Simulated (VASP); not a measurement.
# BiTe (I4/mmm) in VASP: notebook

The runs below take BiTe through single point, with r2SCAN.

All numbers are computed with VASP 6.6.1; they aren't measurements. Logs are shortened: lines on timing, memory, paths and dates and some standing lists are left out, and cuts for length are marked.

### 1 The cell of the first run

The structure is tetragonal, space group I4/mmm (No. 139). Conventional cell: a = 4.704 Å, b = 4.704 Å, c = 6.120 Å, α = 90.00°, β = 90.00°, γ = 90.00°. Within 4.0 Å of Bi (site symmetry 4/mmm) lie 6 Te at 3.06 to 3.33 Å. Within 4.0 Å of Te (site symmetry 4/mmm) lie 6 Bi at 3.06 to 3.33 Å.

### 2 Single point, r2SCAN

File POSCAR:

```
BiTe
1.0
    0.0000000000      3.3261743429      3.0600803955
    3.3261743429      0.0000000000      3.0600803955
    3.3261743429      3.3261743429      0.0000000000
Bi Te
1 1
Direct
    0.0000000000      0.0000000000      0.0000000000
    0.5000000000      0.5000000000      0.5000000000
```

File INCAR.step1:

```
SYSTEM = BiTe
PREC = Accurate ; ENCUT = 520
ISMEAR = 0 ; SIGMA = 0.15
LREAL = .False. ; LASPH = .True.
NELM = 100 ; NBANDS = 18
GGA = PE ; ALGO = Normal
EDIFF = 1E-4 ; LWAVE = .True.
LCHARG = .False.
```

File INCAR.step2:

```
SYSTEM = BiTe
PREC = Accurate ; ENCUT = 520
EDIFF = 1E-7 ; ISMEAR = 0
SIGMA = 0.15 ; LREAL = .False.
LASPH = .True. ; NELM = 100
ALGO = Normal ; ISIF = 2
LWAVE = .False. ; LCHARG = .True.
METAGGA = R2SCAN ; LMIXTAU = .True.
LELF = .True. ; LVHAR = .True.
NBANDS = 18 ; ISTART = 1
```

File KPOINTS:

```
regular mesh
0
Gamma
  14 14 14
  0 0 0
```

Potentials or basis: VASP PAW PBE potentials, release 64 (Bi_d, Te).

Launch:

```console
$ cat potpaw_PBE.64/Bi_d/POTCAR potpaw_PBE.64/Te/POTCAR > POTCAR
$ cp INCAR.step1 INCAR
$ mpirun -np 1 vasp_std > vasp.out
$ cp INCAR.step2 INCAR
$ mpirun -np 1 vasp_std > vasp.out
```

OUTCAR:

```text
SYSTEM = BiTe
   PREC = Accurate
   ENCUT = 520
   EDIFF = 1E-7
   ISMEAR = 0
   LREAL = .False.
   LASPH = .True.
   NELM = 100
   ISIF = 2
   METAGGA = R2SCAN
   ISTART = 1

 ion  position               nearest neighbor table
   1  0.000  0.000  0.000-   2 3.06   2 3.06   2 3.33   2 3.33   2 3.33   2 3.33
   2  0.500  0.500  0.500-   1 3.06   1 3.06   1 3.33   1 3.33   1 3.33   1 3.33

  LATTYP: Found a body centered tetragonal cell.
 ALAT       =     4.7039208665
 C/A-ratio  =     1.3010764774

  Lattice vectors:

 A1 = (   0.0000000000,  -3.3261743429,  -3.0600803955)
 A2 = (   0.0000000000,   3.3261743429,  -3.0600803955)
 A3 = (   3.3261743429,   0.0000000000,   3.0600803955)

Analysis of symmetry for initial positions (statically):
=====================================================================
 Subroutine PRICEL returns:
 Original cell was already a primitive cell.

 Routine SETGRP: Setting up the symmetry group for a
 body centered tetragonal supercell.

 Subroutine GETGRP returns: Found 16 space group operations
 (whereof 16 operations were pure point group operations)
 out of a pool of 16 trial point group operations.

The static configuration has the point symmetry D_4h.

Analysis of symmetry for dynamics (positions and initial velocities):
=====================================================================
 Subroutine PRICEL returns:
 Original cell was already a primitive cell.

 Routine SETGRP: Setting up the symmetry group for a
 body centered tetragonal supercell.

 Subroutine GETGRP returns: Found 16 space group operations
 (whereof 16 operations were pure point group operations)
 out of a pool of 16 trial point group operations.

The dynamic configuration has the point symmetry D_4h.

 Subroutine INISYM returns: Found 16 space group operations
 (whereof 16 operations are pure point group operations),
 and found     1 'primitive' translations

----------------------------------------------------------------------------------------

                                     Primitive cell

  volume of cell :      67.7100

  direct lattice vectors                    reciprocal lattice vectors
     0.000000000  3.326174343  3.060080395    -0.150322848  0.150322848  0.163394400
     3.326174343  0.000000000  3.060080395     0.150322848 -0.150322848  0.163394400
     3.326174343  3.326174343  0.000000000     0.150322848  0.150322848 -0.163394400

  length of vectors
     4.519682266  4.519682266  4.703920867     0.268126178  0.268126178  0.268126178

  position of ions in fractional coordinates (direct lattice)
     0.000000000  0.000000000  0.000000000
     0.500000000  0.500000000  0.500000000

  ion indices of the primitive-cell ions
   primitive index   ion index
                 1           1
                 2           2

----------------------------------------------------------------------------------------

 KPOINTS: regular mesh

Automatic generation of k-mesh.
 Grid dimensions read from file:
 generate k-points for:   14   14   14

 Generating k-lattice:

  Cartesian coordinates                     Fractional coordinates (reciprocal lattice)
    -0.010737346  0.010737346  0.011671029     0.071428571 -0.000000000  0.000000000
     0.010737346 -0.010737346  0.011671029    -0.000000000  0.071428571  0.000000000
     0.010737346  0.010737346 -0.011671029     0.000000000  0.000000000  0.071428571

  Length of vectors
     0.019151870  0.019151870  0.019151870

  Shift w.r.t. Gamma in fractional coordinates (k-lattice)
     0.000000000  0.000000000  0.000000000

 Subroutine IBZKPT returns following result:
 ===========================================

 Found    244 irreducible k-points:

 Following reciprocal coordinates:
            Coordinates               Weight
  0.000000  0.000000  0.000000      1.000000
  0.071429  0.000000  0.000000      8.000000
  0.142857  0.000000  0.000000      8.000000
  0.214286  0.000000  0.000000      8.000000
  0.285714  0.000000  0.000000      8.000000
  0.357143  0.000000  0.000000      8.000000
[... 16 lines left out ...]
  0.214286  0.142857  0.000000      8.000000
  0.285714  0.142857  0.000000      8.000000
 [... further k-points ...]
   k-points           NKPTS =    244   k-points in BZ     NKDIM =    244   number of bands    NBANDS=     18
   number of dos      NEDOS =    301   number of ions     NIONS =      2
   total plane-waves  NPLWV =  46656
   dimension x,y,z NGX =    36 NGY =   36 NGZ =   36
   dimension x,y,z NGXF=    72 NGYF=   72 NGZF=   72
   ions per type =               1   1
   NGX,Y,Z   is equivalent  to a cutoff of  13.24, 13.24, 12.72 a.u.
   NGXF,Y,Z  is equivalent  to a cutoff of  26.48, 26.48, 25.45 a.u.
 SYSTEM =  BiTe
   PREC   = accura    normal or accurate (medium, high low for compatibility)
   ISTART =      1    job   : 0-new  1-cont  2-samecut
   ICHARG =      0    charge: 1-file 2-atom 10-const
   ISPIN  =      1    spin polarized calculation?
   LNONCOLLINEAR =      F non collinear calculations
   LSORBIT =      F    spin-orbit coupling
   LASPH  =      T    aspherical Exc in radial PAW
   ENCUT  =  520.0 eV  38.22 Ry    6.18 a.u.   8.40  8.40  8.75*2*pi/ulx,y,z
   NELM   =    100;   NELMIN=  2; NELMDL=  0     # of ELM steps
   EDIFF  = 0.1E-06   stopping-criterion for ELM
   LREAL  =      F    real-space projection
   EDIFFG = 0.1E-05   stopping-criterion for IOM
   NSW    =      0    number of steps for IOM
   IBRION =     -1    ionic relax: 0-MD 1-quasi-New 2-CG
   NFREE  =      0    steps in history (QN), initial steepest desc. (CG)
   ISIF   =      2    stress and relaxation
   ISYM   =      2    0-nonsym 1-usesym 2-fastsym
   POTIM  = 0.5000    time-step for ionic-motion
   TEBEG  =    0.0;   TEEND  =   0.0 temperature during run
   PSTRESS=    0.0 pullay stress
   NELECT =      21.0000    total number of electrons
   NUPDOWN=      -1.0000    fix difference up-down
   EMIN   =  10.00;   EMAX   =-10.00  energy-range for DOS
   EFERMI =   0.00;   METHOD = LEGACY
   ISMEAR =     0;   SIGMA  =   0.15  broadening in eV -4-tet -1-fermi 0-gaus
   EFERMI_NEDOS =   21; number of points for ismear=-14 and -15
   IALGO  =     38    algorithm
   IMIX   =      4    mixing-type and parameters
     AMIX     =   0.40;   BMIX     =  1.00
     AMIX_MAG =   1.60;   BMIX_MAG =  1.00
  volume/ion in A,a.u.               =      33.86       228.46
  Fermi-wavevector in a.u.,A,eV,Ry     =   1.108146  2.094092 16.707785  1.227988
  Thomas-Fermi vector in A             =   2.244669
   LORBIT       =      0    0 simple, 1 ext, 2 COOP (PROOUT), +10 PAW based schemes
   METAGGA = R2SCAN    functional components
   LHFCALC =     F    Hartree Fock is set to
   AEXX    =    0.0000 exact exchange contribution
   IVDW    =     0    specifies the selected vdW correction
   LEPSILON=     F    determine dielectric tensor
   LRPA    =     F    only Hartree local field effects (RPA)
 non-spin polarized calculation
 Gauss-broadening in eV      SIGMA  =   0.15
  energy-cutoff  :      520.00
  volume of cell :       67.71
 maximum number of plane-waves:      1844
 NGX is ok and might be reduce to    36

 number of electron      20.9999999 magnetization

 Free energy of the ion-electron system (eV)
  ---------------------------------------------------
  ext. energy  EPLUGINS =         0.00000000
  ---------------------------------------------------
  free energy    TOTEN  =       -83.94746127 eV

  energy without entropy =      -83.93083497  energy(sigma->0) =      -83.93914812

 E-fermi :   6.6153     XC(G=0):  -9.9930

 val. band max:        6.6136313454   @ k =  -0.2857  -0.0000   0.2857
 cond. band min:       6.6187341290   @ k =   0.4286   0.0714   0.0000
 fundamental gap:      0.0051027835
 Fermi energy:         6.6152916586

 k-point     1 :       0.0000    0.0000    0.0000
  band No.  band energies     occupation
      1     -17.3835      2.00000
      2     -17.3503      2.00000
      3     -17.3503      2.00000
      4     -17.2977      2.00000
      5     -17.2930      2.00000
      6      -7.6225      2.00000
[... 10 lines left out ...]
     17      12.5746      0.00000
     18      13.0363      0.00000

 k-point     2 :       0.0714    0.0000    0.0000
  band No.  band energies     occupation
      1     -17.3838      2.00000
      2     -17.3501      2.00000
      3     -17.3500      2.00000
      4     -17.2977      2.00000
      5     -17.2929      2.00000
      6      -7.5741      2.00000
[... 10 lines left out ...]
     17      12.8604      0.00000
     18      13.2935      0.00000

 k-point     3 :       0.1429    0.0000    0.0000
  band No.  band energies     occupation
      1     -17.3847      2.00000
      2     -17.3494      2.00000
      3     -17.3492      2.00000
      4     -17.2977      2.00000
      5     -17.2927      2.00000
      6      -7.4297      2.00000
[... 10 lines left out ...]
     17      13.6023      0.00000
     18      13.9818      0.00000

 k-point     4 :       0.2143    0.0000    0.0000
  band No.  band energies     occupation
      1     -17.3861      2.00000
      2     -17.3485      2.00000
      3     -17.3480      2.00000
      4     -17.2977      2.00000
      5     -17.2923      2.00000
      6      -7.1909      2.00000
[... 10 lines left out ...]
     17      14.5996      0.00000
     18      14.9554      0.00000

 k-point     5 :       0.2857    0.0000    0.0000
  band No.  band energies     occupation
      1     -17.3876      2.00000
      2     -17.3474      2.00000
      3     -17.3468      2.00000
      4     -17.2976      2.00000
      5     -17.2918      2.00000
      6      -6.8613      2.00000
[... 10 lines left out ...]
     17      15.6457      0.00000
     18      16.1062      0.00000

 k-point     6 :       0.3571    0.0000    0.0000
  band No.  band energies     occupation
      1     -17.3890      2.00000
      2     -17.3465      2.00000
      3     -17.3459      2.00000
      4     -17.2974      2.00000
      5     -17.2914      2.00000
      6      -6.4468      2.00000
[... 10 lines left out ...]
     17      16.1776      0.00000
     18      17.3331      0.00000

 k-point     7 :       0.4286    0.0000    0.0000
  band No.  band energies     occupation
      1     -17.3899      2.00000
      2     -17.3459      2.00000
      3     -17.3452      2.00000
      4     -17.2972      2.00000
      5     -17.2911      2.00000
      6      -5.9603      2.00000
[... 10 lines left out ...]
     17      15.5883      0.00000
     18      17.0845      0.00000

 k-point     8 :       0.5000    0.0000    0.0000
  band No.  band energies     occupation
      1     -17.3903      2.00000
      2     -17.3456      2.00000
      3     -17.3450      2.00000
      4     -17.2971      2.00000
      5     -17.2910      2.00000
      6      -5.5399      2.00000
[... 10 lines left out ...]
     17      15.4974      0.00000
     18      16.3748      0.00000
[... 229 lines left out ...]
     17      15.5029      0.00000
     18      15.9096      0.00000

 k-point    20 :      -0.1429    0.0714    0.0000
  band No.  band energies     occupation
      1     -17.3849      2.00000
      2     -17.3494      2.00000
      3     -17.3488      2.00000
      4     -17.2983      2.00000
      5     -17.2919      2.00000
      6      -7.3485      2.00000
[... 10 lines left out ...]
     17      14.4815      0.00000
     18      14.8184      0.00000

 k-point    21 :      -0.0714    0.0714    0.0000
  band No.  band energies     occupation
      1     -17.3840      2.00000
      2     -17.3500      2.00000
      3     -17.3497      2.00000
      4     -17.2981      2.00000
      5     -17.2925      2.00000
      6      -7.5087      2.00000
[... 10 lines left out ...]
     17      13.5390      0.00000
     18      13.9129      0.00000

 k-point    22 :       0.1429    0.1429    0.0000
  band No.  band energies     occupation
      1     -17.3867      2.00000
      2     -17.3481      2.00000
      3     -17.3481      2.00000
      4     -17.2964      2.00000
      5     -17.2939      2.00000
      6      -7.3078      2.00000
[... 10 lines left out ...]
     17      12.8516      0.00000
     18      13.3013      0.00000

 k-point    23 :       0.2143    0.1429    0.0000
  band No.  band energies     occupation
      1     -17.3884      2.00000
      2     -17.3469      2.00000
      3     -17.3469      2.00000
      4     -17.2958      2.00000
      5     -17.2942      2.00000
      6      -7.1048      2.00000
[... 10 lines left out ...]
     17      13.3315      0.00000
     18      13.7071      0.00000

 k-point    24 :       0.2857    0.1429    0.0000
  band No.  band energies     occupation
      1     -17.3902      2.00000
      2     -17.3457      2.00000
      3     -17.3456      2.00000
      4     -17.2954      2.00000
      5     -17.2941      2.00000
      6      -6.8101      2.00000
[... 10 lines left out ...]
     17      14.1797      0.00000
     18      14.5488      0.00000

 [... further k-points ...]
[... 5 lines left out ...]
  --------------------------------------------------------------------------------------
  -------------------------------------------------------------------------------------
  Total       -0.8040439     -0.8040439      2.4202556      0.0000000      0.0000000      0.0000000
  in kB      -19.0255608    -19.0255608     57.2689165      0.0000000      0.0000000      0.0000000
  external PRESSURE =       6.4059317 kB  Pullay stress =       0.0000000 kB

 VOLUME and BASIS-vectors are now :
 -----------------------------------------------------------------------------
  energy-cutoff  :      520.00
  volume of cell :       67.71
      direct lattice vectors                 reciprocal lattice vectors
     0.000000000  3.326174343  3.060080395    -0.150322848  0.150322848  0.163394400
     3.326174343  0.000000000  3.060080395     0.150322848 -0.150322848  0.163394400
     3.326174343  3.326174343  0.000000000     0.150322848  0.150322848 -0.163394400

 POSITION                                       TOTAL-FORCE (eV/Angst)
 -----------------------------------------------------------------------------------
      0.00000      0.00000      0.00000        -0.000000     -0.000000      0.000000
      3.32617      3.32617      3.06008         0.000000      0.000000      0.000000
 -----------------------------------------------------------------------------------
    total drift:                               -0.000000      0.000000      0.000000

  FREE ENERGIE OF THE ION-ELECTRON SYSTEM (eV)
  ---------------------------------------------------
  free  energy   TOTEN  =       -83.9474612717 eV

  energy  without entropy=      -83.9308349699  energy(sigma->0) =      -83.93914812
```

Wall time 32 min (1 thread of Oxide Virtual Turin-like, shared host); peak memory 0.4 GiB.

Results:

```yaml
Free_energy: -83.9475 eV
Pressure: 0.6 GPa
Band_gap_on_the_k_mesh: zero (an odd number of electrons rules out a gap without spin polarisation)
```

Caveat: the stress differs along the axes, from -2 to 6 GPa; the PAW data sets were made with another functional, which shifts forces and pressure a little; spin-orbit coupling is left out, which moves the levels of the heavy elements; an odd number of electrons without spin polarisation forces a metal; a magnetic or distorted state may lie lower.

### 3 Single point, r2SCAN

File POSCAR:

```
BiTe
1.0
    0.0000000000      3.1338393054      3.4472232359
    3.1338393054      0.0000000000      3.4472232359
    3.1338393054      3.1338393054      0.0000000000
Bi Te
1 1
Direct
    0.0000000000      0.0000000000      0.0000000000
    0.5000000000      0.5000000000      0.5000000000
```

File INCAR.step1:

```
SYSTEM = BiTe
PREC = Accurate
ENCUT = 520
ISMEAR = 0
SIGMA = 0.15
LREAL = .False.
LASPH = .True.
NELM = 100
NBANDS = 18
GGA = PE
ALGO = Normal
EDIFF = 1E-4
LWAVE = .True.
LCHARG = .False.
```

File INCAR.step2:

```
SYSTEM = BiTe
PREC = Accurate
ENCUT = 520
EDIFF = 1E-7
ISMEAR = 0
SIGMA = 0.15
LREAL = .False.
LASPH = .True.
NELM = 100
ALGO = Normal
ISIF = 2
LWAVE = .False.
LCHARG = .False.
METAGGA = R2SCAN
LMIXTAU = .True.
NBANDS = 18
ISTART = 1
```

KPOINTS is that of step 2.

Potentials or basis: VASP PAW PBE potentials, release 64 (Bi_d, Te).

Launch:

```console
$ cat potpaw_PBE.64/Bi_d/POTCAR potpaw_PBE.64/Te/POTCAR > POTCAR
$ cp INCAR.step1 INCAR
$ mpirun -np 1 vasp_std > vasp.out
$ cp INCAR.step2 INCAR
$ mpirun -np 1 vasp_std > vasp.out
```

It took 32 min on 1 thread of Oxide Virtual Turin-like, shared host; peak memory 0.4 GiB.

The run converged. Its results:

```yaml
Free_energy: -83.9375 eV
Pressure: 0.8 GPa
Band_gap_on_the_k_mesh: zero (an odd number of electrons rules out a gap without spin polarisation)
```

Stress tensor (GPa, compression positive):
```
 3.05  0.00  0.00
 0.00  3.05  0.00
 0.00  0.00 -3.70
```

Levels at points of the mesh, in eV from the Fermi level:
| k point | band 7 | band 8 | band 9 | band 10 | band 11 | band 12 | band 13 | band 14 |
| --- | --- | --- | --- | --- | --- | --- | --- | --- |
| (0.00, 0.00, 0.00) | -8.25 | -3.24 | -3.24 | -2.01 | 0.86 | 3.00 | 3.00 | 4.54 |
| (0.50, 0.00, 0.00) | -11.80 | -2.28 | -2.05 | -1.49 | -1.04 | -0.60 | -0.43 | 7.80 |
| (0.50, 0.50, 0.00) | -9.62 | -5.76 | -4.26 | -4.26 | 2.63 | 4.05 | 4.05 | 4.34 |
| (0.50, 0.00, 0.50) | -10.66 | -6.14 | -4.98 | -3.75 | 2.48 | 2.54 | 4.86 | 5.81 |

Caveat: the stress differs along the axes, from -4 to 3 GPa; the PAW data sets were made with another functional, which shifts forces and pressure a little; spin-orbit coupling is left out, which moves the levels of the heavy elements; an odd number of electrons without spin polarisation forces a metal; a magnetic or distorted state may lie lower.
